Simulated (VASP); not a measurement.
Input of a VASP 6.6.1 run:

The input POSCAR:

```
ZrO2
1.0
    3.5474308801      0.0000000000      0.0000000000
    0.0000000000      3.6014526702      0.0000000000
    0.0000000000      0.0000000000      5.2281148382
Zr O
2 4
Direct
    0.0000000000      0.0000000000      0.0000000000
    0.5000000000      0.5000000000      0.5000000000
    0.0000000000      0.5000000000      0.1967750457
    0.0000000000      0.5000000000      0.6967750457
    0.5000000000      0.0000000000      0.3032249543
    0.5000000000      0.0000000000      0.8032249543
```

INCAR.step1

```
PREC     = Accurate       # precision mode
ENCUT    = 660            # plane-wave cutoff, eV
ISMEAR   = 0              # smearing method
SIGMA    = 0.05           # smearing width, eV
LREAL    = F              # projectors in reciprocal space
LASPH    = T              # aspherical terms in the spheres
NELM     = 120            # most SCF steps
NBANDS   = 33             # bands
GGA      = PE             # functional
ALGO     = Normal         # electronic algorithm
EDIFF    = 1E-5           # SCF threshold, eV
LWAVE    = T              # write WAVECAR
LCHARG   = F              # write CHGCAR
GGA_COMPAT= F
```

Contents of INCAR.step2:

```
PREC     = Accurate       # precision mode
ENCUT    = 660            # plane-wave cutoff, eV
EDIFF    = 1E-6           # SCF threshold, eV
ISMEAR   = 0              # smearing method
SIGMA    = 0.05           # smearing width, eV
LREAL    = F              # projectors in reciprocal space
LASPH    = T              # aspherical terms in the spheres
NELM     = 120            # most SCF steps
ALGO     = Normal         # electronic algorithm
ISIF     = 2              # what is computed and relaxed
LWAVE    = F              # write WAVECAR
LCHARG   = F              # write CHGCAR
METAGGA  = R2SCAN         # meta-GGA
LMIXTAU  = T            
NBANDS   = 33             # bands
ISTART   = 1            
GGA_COMPAT= F
```

File KPOINTS:

```
regular mesh
0
Gamma
  6 6 6
```

Potentials or basis: VASP PAW PBE potentials, release 64 (Zr_sv, O).

Run with:

```sh
$ cat potpaw_PBE.64/Zr_sv/POTCAR potpaw_PBE.64/O/POTCAR > POTCAR
$ cp INCAR.step1 INCAR
$ mpirun -np 1 vasp_std > vasp.out
$ cp INCAR.step2 INCAR
$ mpirun -np 1 vasp_std > vasp.out
```

(1) Predict the band gap on the k mesh.

(2) Predict the pressure.

(3) Estimate the largest force.

Answers

(1) 4.66 eV (least direct gap 4.74 eV).

(2) 4.2 GPa.

(3) 0.311 eV/Å.

Caveat: the cell differs from its parent crystal (strain -0.0150 x Voigt [1, 0, 0, 0, 0, 0]); the stress differs along the axes, from 2 to 7 GPa; the PAW data sets were made with another functional, which shifts forces and pressure a little.

The r2SCAN single point behind this (6 atoms in its input) took 10 min of wall time on one MPI rank of virtual AMD Turin. The host was shared with other jobs.
